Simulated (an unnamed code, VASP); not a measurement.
Two plane-wave programs on MgO

```
Mg O
1.0
     3.52132    0.00000    0.00000
     1.76066   -3.04955   -4.23938
     1.76066    3.04955   -4.23938
Mg O
4 4
Direct
  0.86637 0.46696 0.80030
  0.38922 0.94411 0.27745
  0.12779 0.55969 0.18472
  0.62779 0.01805 0.72636
  0.62075 0.70209 0.05640
  0.12075 0.22307 0.53542
  0.37199 0.29468 0.96134
  0.86952 0.79715 0.46382
```

Change from the starting cell: mode 12 frozen in at -0.036 Å and mode 21 at -0.127 Å (largest displacements).

Alike in both runs: task single point; functional PBE; k mesh 8 × 8 × 8; occupations gaussian, width 0.05 eV; no spin polarisation.

|  | VASP | unnamed code |
| --- | --- | --- |
| version | VASP 6.6.1 | unnamed code |
| potentials or method | VASP PAW PBE potentials, release 64 (Mg, O) | scalar-relativistic, plane waves, PAW |
| plane-wave cutoff (eV) | 520 | 520 |
| valence electrons in the cell | 32 | 64 |

```csv
,VASP,unnamed code,unnamed code less VASP
gap on the k mesh at the Fermi level (eV),2.61,2.65,+0.036
least direct gap on the mesh (eV),2.61,2.65,+0.036
pressure (GPa),0.9,1.4,+0.51
"traceless stress, the component that is largest in VASP (GPa)",-1.83,-1.85,-0.024
rms of the force components (eV/Å),1.039,1.027,-0.0119
```

Atom by atom the forces differ by 0.012 eV/Å (rms over components). VASP's potentials hold 32 valence electrons a cell and the unnamed code's 64, so a difference there can come from the potentials and not from the codes.

Time and hardware:

- unnamed code: 70 s of wall time on 2 threads of an Arm Neoverse N1, started by `dft run input.yaml --threads 2 --pin off --max-ram 4096MiB --backend cpu --events-out ev --progress --plain --runs-dir out`.

Each time is that of a single run on a shared host, so it is rough. A run may also have computed things that aren't shown. The unnamed code was a development build.
